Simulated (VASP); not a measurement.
# MgO: single point with PBE

The system is MgO, a slab with vacuum.

```
CELL_PARAMETERS angstrom
3.00859 0.00000 0.00000
-1.50429 2.60552 0.00000
0.00000 0.00000 23.07900
ATOMIC_POSITIONS crystal
O 0.33333 0.66667 0.17332
O 0.00000 0.00000 0.27976
O 0.66667 0.33333 0.38785
Mg 0.66667 0.33333 0.22654
Mg 0.33333 0.66667 0.32819
Mg 0.00000 0.00000 0.43672
```

| Item | Value |
| --- | --- |
| Program | VASP 6.6.1 |
| Task | single point |
| Functional | PBE |
| Potentials or basis | VASP PAW PBE potentials, release 64 (O, Mg) |
| Cutoff | 520 eV |
| k mesh | 9 × 9 × 1 |
| Occupations | gaussian, width 0.05 eV |
| Spin | no spin polarisation |

* Largest force: 2.824 eV/Å
* Band gap on the k mesh: zero (bands 12 and 13 overlap by 0.44 eV)

Forces on the atoms (eV/Å):
```
O    0.000  0.000  1.487
O    0.000  0.000  1.348
O    0.000  0.000 -0.026
Mg   0.000  0.000 -2.824
Mg   0.000  0.000  0.032
Mg   0.000  0.000 -0.016
```

Levels at points of the mesh, in eV from the Fermi level:
```tsv
k point	band 10	band 11	band 12	band 13	band 14	band 15
(0.00, 0.00, 0.00)	-1.92	-0.62	0.41	0.41	2.60	4.10
```

Wall time 2.6 min on 1 thread of Intel(R) Xeon(R) Processor (Emerald Rapids), with other jobs on the host, peak memory 0.31 GiB.
